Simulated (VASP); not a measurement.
# InP (F-43m) in VASP: further runs, part 2 of 3

VASP 6.6.1.

## (3) Band structure, HSE03

Input file POSCAR:

```
InP
1.0
    0.0000000000      2.9305000000      2.9305000000
    2.9305000000      0.0000000000      2.9305000000
    2.9305000000      2.9305000000      0.0000000000
In P
1 1
Direct
    0.0000000000      0.0000000000      0.0000000000
    0.7500000000      0.7500000000      0.7500000000
```

Input file INCAR.step1:

```
SYSTEM = InP
PREC     = Accurate       ! precision mode
ENCUT    = 520            ! plane-wave cutoff, eV
EDIFF    = 1E-5           ! SCF threshold, eV
ISMEAR   = 0              ! smearing method
SIGMA    = 0.02           ! smearing width, eV
LREAL    = .False.        ! projectors in reciprocal space
LASPH    = .True.         ! aspherical terms in the spheres
NELM     = 80             ! most SCF steps
ALGO     = Normal         ! electronic algorithm
ISIF     = 2              ! what is computed and relaxed
LWAVE    = .True.         ! write WAVECAR
LCHARG   = .False.        ! write CHGCAR
GGA      = PE             ! functional
KPAR     = 4
```

Input file INCAR.step2:

```
SYSTEM = InP
PREC     = Accurate       ! precision mode
ENCUT    = 520            ! plane-wave cutoff, eV
EDIFF    = 1E-6           ! SCF threshold, eV
ISMEAR   = 0              ! smearing method
SIGMA    = 0.02           ! smearing width, eV
LREAL    = .False.        ! projectors in reciprocal space
LASPH    = .True.         ! aspherical terms in the spheres
NELM     = 80             ! most SCF steps
ALGO     = Normal         ! electronic algorithm
ISIF     = 2              ! what is computed and relaxed
LWAVE    = .False.        ! write WAVECAR
LCHARG   = .False.        ! write CHGCAR
GGA      = PE             ! functional
LHFCALC  = .True.         ! exact exchange
HFSCREEN = 0.3            ! screening, 1/A
PRECFOCK = Fast         
ISTART   = 1            
KPAR     = 4
```

Input file KPOINTS:

```
regular mesh
0
Gamma
  6 6 6
  0 0 0
```

Input file KPOINTS_OPT:

```
path GXWKGLUWLK,UX
12
line-mode
reciprocal
 0.0000000000  0.0000000000  0.0000000000  G
 0.5000000000  0.0000000000  0.5000000000  X

 0.5000000000  0.0000000000  0.5000000000  X
 0.5000000000  0.2500000000  0.7500000000  W

 0.5000000000  0.2500000000  0.7500000000  W
 0.3750000000  0.3750000000  0.7500000000  K

 0.3750000000  0.3750000000  0.7500000000  K
 0.0000000000  0.0000000000  0.0000000000  G

 0.0000000000  0.0000000000  0.0000000000  G
 0.5000000000  0.5000000000  0.5000000000  L

 0.5000000000  0.5000000000  0.5000000000  L
 0.6250000000  0.2500000000  0.6250000000  U

 0.6250000000  0.2500000000  0.6250000000  U
 0.5000000000  0.2500000000  0.7500000000  W

 0.5000000000  0.2500000000  0.7500000000  W
 0.5000000000  0.5000000000  0.5000000000  L

 0.5000000000  0.5000000000  0.5000000000  L
 0.3750000000  0.3750000000  0.7500000000  K

 0.6250000000  0.2500000000  0.6250000000  U
 0.5000000000  0.0000000000  0.5000000000  X
```

Potentials or basis: VASP PAW PBE potentials, release 64 (In_d, P).

The run is started by

```bash
$ cat potpaw_PBE.64/In_d/POTCAR potpaw_PBE.64/P/POTCAR > POTCAR
$ cp INCAR.step1 INCAR
$ mpirun -np 4 vasp_std > vasp.out
$ cp INCAR.step2 INCAR
$ mpirun -np 4 vasp_std > vasp.out
```

OUTCAR:

```text
SYSTEM = InP
   PREC = Accurate
   ENCUT = 520
   EDIFF = 1E-6
   ISMEAR = 0
   LREAL = .False.
   LASPH = .True.
   NELM = 80
   ISIF = 2
   GGA = PE
   LHFCALC = .True.
   HFSCREEN = 0.3
   PRECFOCK = Fast
   ISTART = 1

 ion  position               nearest neighbor table
   1  0.000  0.000  0.000-   2 2.54   2 2.54   2 2.54   2 2.54
   2  0.750  0.750  0.750-   1 2.54   1 2.54   1 2.54   1 2.54

  LATTYP: Found a face centered cubic cell.
 ALAT       =     5.8610000000

  Lattice vectors:

 A1 = (   0.0000000000,   2.9305000000,   2.9305000000)
 A2 = (   2.9305000000,   0.0000000000,   2.9305000000)
 A3 = (   2.9305000000,   2.9305000000,   0.0000000000)

Analysis of symmetry for initial positions (statically):
=====================================================================
 Subroutine PRICEL returns:
 Original cell was already a primitive cell.

 Routine SETGRP: Setting up the symmetry group for a
 face centered cubic supercell.

 Subroutine GETGRP returns: Found 24 space group operations
 (whereof 24 operations were pure point group operations)
 out of a pool of 48 trial point group operations.

The static configuration has the point symmetry T_d .

Analysis of symmetry for dynamics (positions and initial velocities):
=====================================================================
 Subroutine PRICEL returns:
 Original cell was already a primitive cell.

 Routine SETGRP: Setting up the symmetry group for a
 face centered cubic supercell.

 Subroutine GETGRP returns: Found 24 space group operations
 (whereof 24 operations were pure point group operations)
 out of a pool of 48 trial point group operations.

The dynamic configuration has the point symmetry T_d .

 Subroutine INISYM returns: Found 24 space group operations
 (whereof 24 operations are pure point group operations),
 and found     1 'primitive' translations

----------------------------------------------------------------------------------------

                                     Primitive cell

  volume of cell :      50.3333

  direct lattice vectors                    reciprocal lattice vectors
     0.000000000  2.930500000  2.930500000    -0.170619348  0.170619348  0.170619348
     2.930500000  0.000000000  2.930500000     0.170619348 -0.170619348  0.170619348
     2.930500000  2.930500000  0.000000000     0.170619348  0.170619348 -0.170619348

  length of vectors
     4.144352845  4.144352845  4.144352845     0.295521380  0.295521380  0.295521380

  position of ions in fractional coordinates (direct lattice)
     0.000000000  0.000000000  0.000000000
     0.750000000  0.750000000  0.750000000

  ion indices of the primitive-cell ions
   primitive index   ion index
                 1           1
                 2           2

----------------------------------------------------------------------------------------

 KPOINTS: regular mesh

Automatic generation of k-mesh.
 Grid dimensions read from file:
 generate k-points for:    6    6    6

 Generating k-lattice:

  Cartesian coordinates                     Fractional coordinates (reciprocal lattice)
[... 39 lines left out ...]
   NGX,Y,Z   is equivalent  to a cutoff of  12.84, 12.84, 12.84 a.u.
   NGXF,Y,Z  is equivalent  to a cutoff of  25.67, 25.67, 25.67 a.u.
 SYSTEM =  InP
   PREC   = accura    normal or accurate (medium, high low for compatibility)
   ISTART =      1    job   : 0-new  1-cont  2-samecut
   ICHARG =      0    charge: 1-file 2-atom 10-const
   ISPIN  =      1    spin polarized calculation?
   LNONCOLLINEAR =      F non collinear calculations
   LSORBIT =      F    spin-orbit coupling
   LASPH  =      T    aspherical Exc in radial PAW
   ENCUT  =  520.0 eV  38.22 Ry    6.18 a.u.   7.71  7.71  7.71*2*pi/ulx,y,z
   NELM   =     80;   NELMIN=  2; NELMDL=  0     # of ELM steps
   EDIFF  = 0.1E-05   stopping-criterion for ELM
   LREAL  =      F    real-space projection
   EDIFFG = 0.1E-04   stopping-criterion for IOM
   NSW    =      0    number of steps for IOM
   IBRION =     -1    ionic relax: 0-MD 1-quasi-New 2-CG
   NFREE  =      0    steps in history (QN), initial steepest desc. (CG)
   ISIF   =      2    stress and relaxation
   ISYM   =      3    0-nonsym 1-usesym 2-fastsym
   POTIM  = 0.5000    time-step for ionic-motion
   TEBEG  =    0.0;   TEEND  =   0.0 temperature during run
   PSTRESS=    0.0 pullay stress
   NELECT =      18.0000    total number of electrons
   NUPDOWN=      -1.0000    fix difference up-down
   EMIN   =  10.00;   EMAX   =-10.00  energy-range for DOS
   EFERMI =   0.00;   METHOD = LEGACY
   ISMEAR =     0;   SIGMA  =   0.02  broadening in eV -4-tet -1-fermi 0-gaus
   EFERMI_NEDOS =   21; number of points for ismear=-14 and -15
   IALGO  =     38    algorithm
   IMIX   =      1    mixing-type and parameters
     AMIX     =   0.40;   BMIX     =  1.00
     AMIX_MAG =   1.60;   BMIX_MAG =  1.00
  volume/ion in A,a.u.               =      25.17       169.83
  Fermi-wavevector in a.u.,A,eV,Ry     =   1.162021  2.195901 18.371846  1.350293
  Thomas-Fermi vector in A             =   2.298587
   LORBIT       =      0    0 simple, 1 ext, 2 COOP (PROOUT), +10 PAW based schemes
   GGA     = PE    functional components
   LHFCALC =     T    Hartree Fock is set to
   PRECFOCK=fast      Normal, Fast or Accurate (Low or Medium for compatibility)
   ENCUT4O =  -1.0   cutoff for four orbital integrals eV
   NKREDX  =     1    reduce k-point grid by
   NKREDY  =     1    reduce k-point grid by
   NKREDZ  =     1    reduce k-point grid by
   AEXX    =    0.2500 exact exchange contribution
   HFSCREEN=    0.3000 screening length (either q_TF or 0.3 A-1)
   HFSCREENC=   0.3000 screening length for correlation (either q_TF or 0.3 A-1)
   ENCUTFOCK=  -1.0 apply spherical cutoff to Coloumb kernel
   IVDW    =     0    specifies the selected vdW correction
   LEPSILON=     F    determine dielectric tensor
   LRPA    =     F    only Hartree local field effects (RPA)
 non-spin polarized calculation
 Gauss-broadening in eV      SIGMA  =   0.02
  energy-cutoff  :      520.00
  volume of cell :       50.33
 maximum number of plane-waves:      1380
  NGX = 18; NGY = 18; NGZ = 18

 number of electron      18.0000005 magnetization

 Free energy of the ion-electron system (eV)
  ---------------------------------------------------
  ext. energy  EPLUGINS =         0.00000000
  ---------------------------------------------------
  free energy    TOTEN  =        -9.67148215 eV

  energy without entropy =       -9.67148215  energy(sigma->0) =       -9.67148215

 E-fermi :   4.9681     XC(G=0):  -7.8682

 val. band max:        4.8587574388   @ k =   0.0000   0.0000   0.0000
 cond. band min:       6.1956335163   @ k =   0.0000   0.0000   0.0000
 fundamental gap:      1.3368760775
 Fermi energy:         4.9681376985

 k-point     1 :       0.0000    0.0000    0.0000
  band No.  band energies     occupation
      1     -10.9248      2.00000
      2     -10.9248      2.00000
      3     -10.9248      2.00000
      4     -10.7638      2.00000
      5     -10.7638      2.00000
      6      -7.7681      2.00000
      7       4.8588      2.00000
      8       4.8588      2.00000
      9       4.8588      2.00000
     10       6.1956      0.00000
     11       9.5921      0.00000
     12       9.5921      0.00000
     13       9.5921      0.00000
[... 226 lines left out ...]
  band No.  band energies     occupation
      1     -11.0834      2.00000
      2     -10.8504      2.00000
      3     -10.8257      2.00000
      4     -10.7926      2.00000
      5     -10.7425      2.00000
      6      -5.1399      2.00000
      7      -1.1618      2.00000
      8       1.8430      2.00000
      9       1.8901      2.00000
     10       8.6632      0.00000
     11       9.1577      0.00000
     12      12.4505      0.00000
     13      12.7243      0.00000

------------------------ aborting loop because EDIFF is reached ----------------------------------------

  FORCE on cell =-STRESS in cart. coord.  units (eV):
  Direction    XX          YY          ZZ          XY          YZ          ZX
  --------------------------------------------------------------------------------------
  -------------------------------------------------------------------------------------
  Total        0.5055727      0.5055727      0.5055727      0.0000000     -0.0000000      0.0000000
  in kB       16.0930738     16.0930738     16.0930738      0.0000000     -0.0000000      0.0000000
  external PRESSURE =      16.0930738 kB  Pullay stress =       0.0000000 kB

 VOLUME and BASIS-vectors are now :
 -----------------------------------------------------------------------------
  energy-cutoff  :      520.00
  volume of cell :       50.33
      direct lattice vectors                 reciprocal lattice vectors
     0.000000000  2.930500000  2.930500000    -0.170619348  0.170619348  0.170619348
     2.930500000  0.000000000  2.930500000     0.170619348 -0.170619348  0.170619348
     2.930500000  2.930500000  0.000000000     0.170619348  0.170619348 -0.170619348

 POSITION                                       TOTAL-FORCE (eV/Angst)
 -----------------------------------------------------------------------------------
      0.00000      0.00000      0.00000        -0.000000     -0.000000     -0.000000
      4.39575      4.39575      4.39575         0.000000      0.000000      0.000000
 -----------------------------------------------------------------------------------
    total drift:                               -0.000051     -0.000046     -0.000029

  FREE ENERGIE OF THE ION-ELECTRON SYSTEM (eV)
  ---------------------------------------------------
  free  energy   TOTEN  =        -9.6714821550 eV

  energy  without entropy=       -9.6714821550  energy(sigma->0) =       -9.67148215
```

Run time: 15 min. Hardware: 4 MPI ranks of Intel Xeon 6975P-C (Granite Rapids), shared host; peak memory 0.39 GiB.

What came out:

```yaml
Free_energy: -9.6715 eV
Pressure: 1.6 GPa
Band_gap_on_the_k_mesh: 1.34 eV
Band_gap_along_the_path: 1.34 eV
```

Levels at the corners of the path, in eV from the valence-band top:
```tsv
point	band 6	band 7	band 8	band 9	band 10	band 11	band 12	band 13
Γ	-12.63	0.00	0.00	0.00	1.34	4.73	4.73	4.73
X	-10.06	-6.15	-2.50	-2.50	2.21	2.82	10.19	10.67
X	-10.06	-6.15	-2.50	-2.50	2.21	2.82	10.19	10.67
W	-9.98	-5.97	-3.17	-3.10	4.86	5.19	6.30	6.84
W	-9.98	-5.97	-3.17	-3.10	4.86	5.19	6.30	6.84
K	-10.07	-5.98	-3.54	-2.08	2.88	5.09	8.34	8.38
K	-10.07	-5.98	-3.54	-2.08	2.88	5.09	8.34	8.38
Γ	-12.63	0.00	0.00	0.00	1.34	4.73	4.73	4.73
Γ	-12.63	0.00	0.00	0.00	1.34	4.73	4.73	4.73
L	-10.77	-6.15	-1.04	-1.04	2.09	5.46	5.46	7.83
L	-10.77	-6.15	-1.04	-1.04	2.09	5.46	5.46	7.83
U	-10.07	-5.98	-3.54	-2.08	2.88	5.09	8.34	8.38
U	-10.07	-5.98	-3.54	-2.08	2.88	5.09	8.34	8.38
W	-9.98	-5.97	-3.17	-3.10	4.86	5.19	6.30	6.84
W	-9.98	-5.97	-3.17	-3.10	4.86	5.19	6.30	6.84
L	-10.77	-6.15	-1.04	-1.04	2.09	5.46	5.46	7.83
L	-10.77	-6.15	-1.04	-1.04	2.09	5.46	5.46	7.83
K	-10.07	-5.98	-3.54	-2.08	2.88	5.09	8.34	8.38
U	-10.07	-5.98	-3.54	-2.08	2.88	5.09	8.34	8.38
X	-10.06	-6.15	-2.50	-2.50	2.21	2.82	10.19	10.67
```

Caveat: the PAW data sets were made with another functional, which shifts forces and pressure a little; spin-orbit coupling is left out, which moves the levels of the heavy elements.

## (4) Elastic constants, PBEsol

Input file INCAR:

```
PREC     = Accurate       # precision mode
ENCUT    = 600            # plane-wave cutoff, eV
EDIFF    = 1E-8           # SCF threshold, eV
ISMEAR   = -1             # smearing method
SIGMA    = 0.05           # smearing width, eV
LREAL    = False          # projectors in reciprocal space
LASPH    = True           # aspherical terms in the spheres
NELM     = 80             # most SCF steps
ALGO     = Normal         # electronic algorithm
ISIF     = 3              # what is computed and relaxed
LWAVE    = False          # write WAVECAR
LCHARG   = False          # write CHGCAR
GGA      = PS             # functional
NBANDS   = 16             # bands
IBRION   = 6              # ionic algorithm
NFREE    = 2            
POTIM    = 0.015          # step
NSW      = 1              # ionic steps
```

Input file KPOINTS:

```
regular mesh
0
Gamma
  6 6 6
```

POSCAR is that of step 3.

Potentials or basis: VASP PAW PBE potentials, release 64 (In_d, P).

The run is started by

```bash
$ cat potpaw_PBE.64/In_d/POTCAR potpaw_PBE.64/P/POTCAR > POTCAR
$ mpirun -np 1 vasp_std > vasp.out
```

OUTCAR:

```text
PREC = Accurate
   ENCUT = 600
   EDIFF = 1E-8
   ISMEAR = -1
   LREAL = False
   LASPH = True
   NELM = 80
   ISIF = 3
   GGA = PS
   IBRION = 6
   NFREE = 2
   POTIM = 0.015
   NSW = 1

 ion  position               nearest neighbor table
   1  0.000  0.000  0.000-   2 2.54   2 2.54   2 2.54   2 2.54
   2  0.750  0.750  0.750-   1 2.54   1 2.54   1 2.54   1 2.54
[... 896 lines left out ...]
             X         Y         Z           dx          dy          dz
      0.000000  0.000000  0.000000     0.000000    0.000000   -0.460854
      4.395750  4.395750  4.395750     0.000000    0.000000    0.887476
[... 21 lines left out ...]
   6 f/i=    0.000699 THz     0.004393 2PiTHz    0.023320 cm-1     0.002891 meV
             X         Y         Z           dx          dy          dz
      0.000000  0.000000  0.000000    -0.036644   -0.176650   -0.868945
      4.395750  4.395750  4.395750    -0.019029   -0.091732   -0.451231

--------------------------------------------------------------------------------------------------------

 ELASTIC MODULI CONTR FROM IONIC RELAXATION (kBar)
 Direction    XX          YY          ZZ          XY          YZ          ZX
 --------------------------------------------------------------------------------
 XX          -0.0000     -0.0000     -0.0000      0.0000      0.0000      0.0000
 YY          -0.0000     -0.0000     -0.0000      0.0000      0.0000      0.0000
 ZZ          -0.0000     -0.0000     -0.0000      0.0000      0.0000      0.0000
 XY           0.0000      0.0000      0.0000   -263.9444      0.0000      0.0000
 YZ           0.0000      0.0000      0.0000      0.0000   -263.9444      0.0000
 ZX           0.0000      0.0000      0.0000      0.0000      0.0000   -263.9444
 --------------------------------------------------------------------------------

 TOTAL ELASTIC MODULI (kBar)
 Direction    XX          YY          ZZ          XY          YZ          ZX
 --------------------------------------------------------------------------------
 XX         972.0271    551.5887    551.5887      0.0000      0.0000      0.0000
 YY         551.5887    972.0271    551.5887      0.0000      0.0000     -0.0000
 ZZ         551.5887    551.5887    972.0271     -0.0000      0.0000      0.0000
 XY           0.0000      0.0000     -0.0000    436.0957      0.0000      0.0000
 YZ           0.0000      0.0000      0.0000      0.0000    436.0957      0.0000
 ZX           0.0000     -0.0000      0.0000      0.0000      0.0000    436.0957
 --------------------------------------------------------------------------------
```

Wall time 9.7 min (1 thread of Intel Xeon Platinum 8259CL at 2.50GHz (Skylake/Cascade Lake), shared host); peak memory 0.29 GiB.

What came out:

```
Elastic constants C11, C12, C44                         : 98, 56, 44 GPa
Voigt bulk modulus                                      : 70 GPa
Highest phonon frequency at Γ, LO-TO splitting left out : 299 cm⁻¹
```

Phonon frequencies in cm⁻¹ (negative: imaginary):
```csv
q point,frequencies
"(0.000, 0.000, 0.000)",0 0 0 299 299 299
```

Elastic tensor in Voigt notation (GPa, in the Cartesian axes of the cell as first typed):
```
98 56 56  0  0  0
56 98 56  0  0  0
56 56 98  0  0  0
 0  0  0 44  0  0
 0  0  0  0 44  0
 0  0  0  0  0 44
```

Clamped-ion elastic tensor (GPa):
```
98 56 56  0  0  0
56 98 56  0  0  0
56 56 98  0  0  0
 0  0  0 70  0  0
 0  0  0  0 70  0
 0  0  0  0  0 70
```

On the elastic constants: the cell is under a pressure of 0.62 GPa, the mean of the first three numbers on the first "in kB" line of OUTCAR. That line isn't among those quoted here. With IBRION = 6, VASP's tables follow a convention in which the nine constants of the upper-left block (C11, C12, …, C33) lack the cell's pressure, while stability, moduli and sound speeds follow from the slopes of stress against strain, which include it. So 0.62 GPa was added to those nine, and the others, such as C44, are unchanged. That makes C11 98 GPa in place of 97, and the Voigt bulk modulus 70 GPa in place of 69. The table in the OUTCAR excerpt is as VASP printed it.

Caveat: the PAW data sets were made with another functional, which shifts forces and pressure a little; spin-orbit coupling is left out, which moves the levels of the heavy elements.

(Continued in part 3 of 3.)
